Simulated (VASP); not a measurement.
# MoS2 in VASP: single point with LDA

Aim: the single point of MoS2 with LDA.

Everything below comes from runs of VASP 6.6.1. Logs are shortened: lines on timing, memory, paths and dates and some standing lists are left out, and cuts for length are marked.

**1. The cell of the first run**

The cell holds a slab with vacuum, 6 atoms: a = 3.185 Å, b = 3.185 Å, c = 21.671 Å, α = 90.00°, β = 90.00°, γ = 120.00°.

**2. Single point, LDA**

INCAR reads:

```
SYSTEM = MoS2
PREC = Accurate
ENCUT = 500
EDIFF = 1E-6
ISMEAR = -1
SIGMA = 0.1
LREAL = .FALSE.
LASPH = .TRUE.
NELM = 120
ALGO = Normal
ISIF = 2
LWAVE = .FALSE.
LCHARG = .FALSE.
NBANDS = 35
GGA_COMPAT = .FALSE.
```

KPOINTS reads:

```
regular mesh
0
G
  8 8 1
  0 0 0
```

POSCAR reads:

```
MoS2
1.0
    3.1845414578      0.0000000000      0.0000000000
   -1.5922707289      2.7578938019      0.0000000000
    0.0000000000      0.0000000000     21.6705347200
Mo S
2 4
Direct
    0.6666666667      0.3333333333      0.1374093879
    0.3333333333      0.6666666667      0.8625906121
    0.3333333333      0.6666666667      0.2080033794
    0.6666666667      0.3333333333      0.9333304005
    0.3333333333      0.6666666667      0.0666695995
    0.6666666667      0.3333333333      0.7919966206
```

Potentials or basis: VASP PAW LDA potentials, release 64 (Mo_sv, S).

Launch:

```bash
> cat potpaw_LDA.64/Mo_sv/POTCAR potpaw_LDA.64/S/POTCAR > POTCAR
> mpirun -np 1 vasp_std > vasp.out
```

OUTCAR:

```text
SYSTEM = MoS2
   PREC = Accurate
   ENCUT = 500
   EDIFF = 1E-6
   ISMEAR = -1
   LREAL = .FALSE.
   LASPH = .TRUE.
   NELM = 120
   ISIF = 2

 ion  position               nearest neighbor table
   1  0.667  0.333  0.137-   3 2.39   3 2.39   3 2.39   5 2.39   5 2.39   5 2.39
   2  0.333  0.667  0.863-   6 2.39   6 2.39   6 2.39   4 2.39   4 2.39   4 2.39
   3  0.333  0.667  0.208-   1 2.39   1 2.39   1 2.39
   4  0.667  0.333  0.933-   2 2.39   2 2.39   2 2.39
   5  0.333  0.667  0.067-   1 2.39   1 2.39   1 2.39
   6  0.667  0.333  0.792-   2 2.39   2 2.39   2 2.39

  LATTYP: Found a hexagonal cell.
 ALAT       =     3.1845414578
 C/A-ratio  =     6.8049152467

  Lattice vectors:

 A1 = (   3.1845414578,   0.0000000000,   0.0000000000)
 A2 = (  -1.5922707289,   2.7578938019,   0.0000000000)
 A3 = (   0.0000000000,   0.0000000000,  21.6705347200)

Analysis of symmetry for initial positions (statically):
=====================================================================
 Subroutine PRICEL returns:
 Original cell was already a primitive cell.

 Routine SETGRP: Setting up the symmetry group for a
 hexagonal supercell.

 Subroutine GETGRP returns: Found 12 space group operations
 (whereof 12 operations were pure point group operations)
 out of a pool of 24 trial point group operations.

The static configuration has the point symmetry D_3d.

Analysis of symmetry for dynamics (positions and initial velocities):
=====================================================================
 Subroutine PRICEL returns:
 Original cell was already a primitive cell.

 Routine SETGRP: Setting up the symmetry group for a
 hexagonal supercell.

 Subroutine GETGRP returns: Found 12 space group operations
 (whereof 12 operations were pure point group operations)
 out of a pool of 24 trial point group operations.

The dynamic configuration has the point symmetry D_3d.

 Subroutine INISYM returns: Found 12 space group operations
 (whereof 12 operations are pure point group operations),
 and found     1 'primitive' translations

----------------------------------------------------------------------------------------

                                     Primitive cell

  volume of cell :     190.3242

  direct lattice vectors                    reciprocal lattice vectors
     3.184541458  0.000000000  0.000000000     0.314016951  0.181297771  0.000000000
    -1.592270729  2.757893802  0.000000000     0.000000000  0.362595543  0.000000000
     0.000000000  0.000000000 21.670534720     0.000000000  0.000000000  0.046145608

  length of vectors
     3.184541458  3.184541458 21.670534720     0.362595543  0.362595543  0.046145608

  position of ions in fractional coordinates (direct lattice)
     0.666666667  0.333333333  0.137409388
     0.333333333  0.666666667  0.862590612
     0.333333333  0.666666667  0.208003379
     0.666666667  0.333333333  0.933330400
     0.333333333  0.666666667  0.066669600
     0.666666667  0.333333333  0.791996621

  ion indices of the primitive-cell ions
   primitive index   ion index
                 1           1
                 2           2
                 3           3
                 4           4
                 5           5
                 6           6

----------------------------------------------------------------------------------------

 KPOINTS: regular mesh

Automatic generation of k-mesh.
 Grid dimensions read from file:
 generate k-points for:    8    8    1

 Generating k-lattice:

  Cartesian coordinates                     Fractional coordinates (reciprocal lattice)
     0.039252119  0.022662221  0.000000000     0.125000000 -0.000000000  0.000000000
     0.000000000  0.045324443  0.000000000     0.000000000  0.125000000  0.000000000
     0.000000000  0.000000000  0.046145608     0.000000000  0.000000000  1.000000000

  Length of vectors
     0.045324443  0.045324443  0.046145608

  Shift w.r.t. Gamma in fractional coordinates (k-lattice)
     0.000000000  0.000000000  0.000000000

 Subroutine IBZKPT returns following result:
 ===========================================

 Found     10 irreducible k-points:

 Following reciprocal coordinates:
            Coordinates               Weight
  0.000000  0.000000  0.000000      1.000000
  0.125000  0.000000  0.000000      6.000000
  0.250000  0.000000  0.000000      6.000000
  0.375000 -0.000000  0.000000      6.000000
  0.500000  0.000000  0.000000      3.000000
  0.125000  0.125000  0.000000      6.000000
  0.250000  0.125000  0.000000     12.000000
  0.375000  0.125000  0.000000     12.000000
  0.250000  0.250000  0.000000      6.000000
  0.375000  0.250000  0.000000      6.000000
   k-points           NKPTS =     10   k-points in BZ     NKDIM =     10   number of bands    NBANDS=     35
   number of dos      NEDOS =    301   number of ions     NIONS =      6
   total plane-waves  NPLWV =  92160
   dimension x,y,z NGX =    24 NGY =   24 NGZ =  160
   dimension x,y,z NGXF=    48 NGYF=   48 NGZF=  320
   ions per type =               2   4
   NGX,Y,Z   is equivalent  to a cutoff of  12.53, 12.53, 12.27 a.u.
   NGXF,Y,Z  is equivalent  to a cutoff of  25.06, 25.06, 24.55 a.u.
 SYSTEM =  MoS2
   PREC   = accura    normal or accurate (medium, high low for compatibility)
   ISTART =      0    job   : 0-new  1-cont  2-samecut
   ICHARG =      2    charge: 1-file 2-atom 10-const
   ISPIN  =      1    spin polarized calculation?
   LNONCOLLINEAR =      F non collinear calculations
   LSORBIT =      F    spin-orbit coupling
   LASPH  =      T    aspherical Exc in radial PAW
   ENCUT  =  500.0 eV  36.75 Ry    6.06 a.u.   5.81  5.81 39.51*2*pi/ulx,y,z
   NELM   =    120;   NELMIN=  2; NELMDL= -5     # of ELM steps
   EDIFF  = 0.1E-05   stopping-criterion for ELM
   LREAL  =      F    real-space projection
   EDIFFG = 0.1E-04   stopping-criterion for IOM
   NSW    =      0    number of steps for IOM
   IBRION =     -1    ionic relax: 0-MD 1-quasi-New 2-CG
   NFREE  =      0    steps in history (QN), initial steepest desc. (CG)
   ISIF   =      2    stress and relaxation
   ISYM   =      2    0-nonsym 1-usesym 2-fastsym
   POTIM  = 0.5000    time-step for ionic-motion
   TEBEG  =    0.0;   TEEND  =   0.0 temperature during run
   PSTRESS=    0.0 pullay stress
   NELECT =      52.0000    total number of electrons
   NUPDOWN=      -1.0000    fix difference up-down
   EMIN   =  10.00;   EMAX   =-10.00  energy-range for DOS
   EFERMI =   0.00;   METHOD = LEGACY
   ISMEAR =    -1;   SIGMA  =   0.10  broadening in eV -4-tet -1-fermi 0-gaus
   EFERMI_NEDOS =   21; number of points for ismear=-14 and -15
   IALGO  =     38    algorithm
   IMIX   =      4    mixing-type and parameters
     AMIX     =   0.40;   BMIX     =  1.00
     AMIX_MAG =   1.60;   BMIX_MAG =  1.00
  volume/ion in A,a.u.               =      31.72       214.06
  Fermi-wavevector in a.u.,A,eV,Ry     =   1.062294  2.007444 15.353737  1.128468
  Thomas-Fermi vector in A             =   2.197739
   LORBIT       =      0    0 simple, 1 ext, 2 COOP (PROOUT), +10 PAW based schemes
   GGA     = CA    functional components
   LHFCALC =     F    Hartree Fock is set to
   AEXX    =    0.0000 exact exchange contribution
   IVDW    =     0    specifies the selected vdW correction
   LEPSILON=     F    determine dielectric tensor
   LRPA    =     F    only Hartree local field effects (RPA)
 non-spin polarized calculation
  energy-cutoff  :      500.00
  volume of cell :      190.32
 maximum number of plane-waves:      4850
 NGX is ok and might be reduce to    24

 number of electron      52.0000000 magnetization

 Free energy of the ion-electron system (eV)
  ---------------------------------------------------
  ext. energy  EPLUGINS =         0.00000000
  ---------------------------------------------------
  free energy    TOTEN  =       -48.77428584 eV

  energy without entropy =      -48.77330174  energy(sigma->0) =      -48.77379379

 E-fermi :   2.1467     XC(G=0):  -6.6753

 val. band max:        1.7657415476   @ k =   0.0000   0.0000   0.0000
 cond. band min:       2.8092721143   @ k =   0.3750   0.2500   0.0000
 fundamental gap:      1.0435305667
 Fermi energy:         2.1467020698

 k-point     1 :       0.0000    0.0000    0.0000
  band No.  band energies     occupation
      1     -59.4325      2.00000
      2     -59.4325      2.00000
      3     -33.7819      2.00000
      4     -33.7818      2.00000
      5     -33.5718      2.00000
      6     -33.5718      2.00000
[... 27 lines left out ...]
     34       4.2170      0.00000
     35       6.6571      0.00000

 k-point     2 :       0.1250    0.0000    0.0000
  band No.  band energies     occupation
      1     -59.4268      2.00000
      2     -59.4268      2.00000
      3     -33.7705      2.00000
      4     -33.7704      2.00000
      5     -33.6297      2.00000
      6     -33.6297      2.00000
[... 27 lines left out ...]
     34       4.2419      0.00000
     35       7.0240      0.00000

 k-point     3 :       0.2500    0.0000    0.0000
  band No.  band energies     occupation
      1     -59.4131      2.00000
      2     -59.4130      2.00000
      3     -33.7671      2.00000
      4     -33.7671      2.00000
      5     -33.7429      2.00000
      6     -33.7429      2.00000
[... 27 lines left out ...]
     34       4.9786      0.00000
     35       7.8359      0.00000

 k-point     4 :       0.3750   -0.0000    0.0000
  band No.  band energies     occupation
      1     -59.3992      2.00000
      2     -59.3992      2.00000
      3     -33.9016      2.00000
      4     -33.9016      2.00000
      5     -33.7153      2.00000
      6     -33.7152      2.00000
[... 27 lines left out ...]
     34       5.4766      0.00000
     35       7.8834      0.00000

 k-point     5 :       0.5000    0.0000    0.0000
  band No.  band energies     occupation
      1     -59.3935      2.00000
      2     -59.3935      2.00000
      3     -33.9565      2.00000
      4     -33.9565      2.00000
      5     -33.7037      2.00000
      6     -33.7037      2.00000
[... 27 lines left out ...]
     34       5.6290      0.00000
     35       7.0272      0.00000

 k-point     6 :       0.1250    0.1250    0.0000
  band No.  band energies     occupation
      1     -59.4171      2.00000
      2     -59.4171      2.00000
      3     -33.7510      2.00000
      4     -33.7510      2.00000
      5     -33.7209      2.00000
      6     -33.7209      2.00000
[... 27 lines left out ...]
     34       4.9666      0.00000
     35       7.6073      0.00000

 k-point     7 :       0.2500    0.1250    0.0000
  band No.  band energies     occupation
      1     -59.4033      2.00000
      2     -59.4033      2.00000
      3     -33.8428      2.00000
      4     -33.8428      2.00000
      5     -33.7234      2.00000
      6     -33.7234      2.00000
[... 27 lines left out ...]
     34       5.6238      0.00000
     35       8.5448      0.00000

 k-point     8 :       0.3750    0.1250    0.0000
  band No.  band energies     occupation
      1     -59.3935      2.00000
      2     -59.3935      2.00000
      3     -33.9269      2.00000
      4     -33.9269      2.00000
      5     -33.7038      2.00000
      6     -33.7037      2.00000
[... 27 lines left out ...]
     34       5.6522      0.00000
     35       7.6494      0.00000

 k-point     9 :       0.2500    0.2500    0.0000
  band No.  band energies     occupation
      1     -59.3935      2.00000
      2     -59.3935      2.00000
      3     -33.8861      2.00000
      4     -33.8861      2.00000
      5     -33.7338      2.00000
      6     -33.7338      2.00000
[... 27 lines left out ...]
     34       5.9512      0.00000
     35       8.6088      0.00000

 k-point    10 :       0.3750    0.2500    0.0000
  band No.  band energies     occupation
      1     -59.3894      2.00000
      2     -59.3894      2.00000
      3     -33.8910      2.00000
      4     -33.8910      2.00000
      5     -33.7778      2.00000
      6     -33.7778      2.00000
[... 27 lines left out ...]
     34       5.9651      0.00000
     35       7.8190      0.00000

------------------------ aborting loop because EDIFF is reached ----------------------------------------

  FORCE on cell =-STRESS in cart. coord.  units (eV):
  Direction    XX          YY          ZZ          XY          YZ          ZX
  --------------------------------------------------------------------------------------
  -------------------------------------------------------------------------------------
  Total       -3.5958217     -3.5958217      0.1407312      0.0000000     -0.0000000      0.0000000
  in kB      -30.2701556    -30.2701556      1.1846960      0.0000000     -0.0000000      0.0000000
  external PRESSURE =     -19.7852051 kB  Pullay stress =       0.0000000 kB

 VOLUME and BASIS-vectors are now :
 -----------------------------------------------------------------------------
  energy-cutoff  :      500.00
  volume of cell :      190.32
      direct lattice vectors                 reciprocal lattice vectors
     3.184541458  0.000000000  0.000000000     0.314016951  0.181297771  0.000000000
    -1.592270729  2.757893802  0.000000000     0.000000000  0.362595543  0.000000000
     0.000000000  0.000000000 21.670534720     0.000000000  0.000000000  0.046145608

 POSITION                                       TOTAL-FORCE (eV/Angst)
 -----------------------------------------------------------------------------------
      1.59227      0.91930      2.97773         0.000000     -0.000000      0.002203
     -0.00000      1.83860     18.69280        -0.000000      0.000000     -0.002203
     -0.00000      1.83860      4.50754        -0.000000      0.000000      0.023543
      1.59227      0.91930     20.22577         0.000000      0.000000      0.010832
     -0.00000      1.83860      1.44477         0.000000      0.000000     -0.010832
      1.59227      0.91930     17.16299        -0.000000     -0.000000     -0.023543
 -----------------------------------------------------------------------------------
    total drift:                                0.000000      0.000000     -0.000000

  FREE ENERGIE OF THE ION-ELECTRON SYSTEM (eV)
  ---------------------------------------------------
  free  energy   TOTEN  =       -48.7742858421 eV

  energy  without entropy=      -48.7733017361  energy(sigma->0) =      -48.77379379
```

Wall time 2.4 min (1 thread of Intel Xeon 8481C, shared host); peak memory 0.25 GiB.

Results:

```yaml
Free_energy: -48.7743 eV
Largest_force: 0.024 eV/Å
Band_gap_on_the_k_mesh: 1.04 eV (least direct gap 1.91 eV)
```

Forces in eV/Å, atoms in the order of the input:
```
Mo   0.000  0.000  0.002
Mo   0.000  0.000 -0.002
S    0.000  0.000  0.024
S    0.000  0.000  0.011
S    0.000  0.000 -0.011
S    0.000  0.000 -0.024
```

Levels at points of the mesh, in eV from the valence-band top:
| k point | band 24 | band 25 | band 26 | band 27 | band 28 | band 29 |
| --- | --- | --- | --- | --- | --- | --- |
| (0.00, 0.00, 0.00) | -1.78 | -0.78 | 0.00 | 2.03 | 2.03 | 2.06 |
| (0.50, 0.00, 0.00) | -1.70 | -1.40 | -1.30 | 1.47 | 1.51 | 1.97 |

Caveat: there is no dipole correction, which matters where the two faces differ.
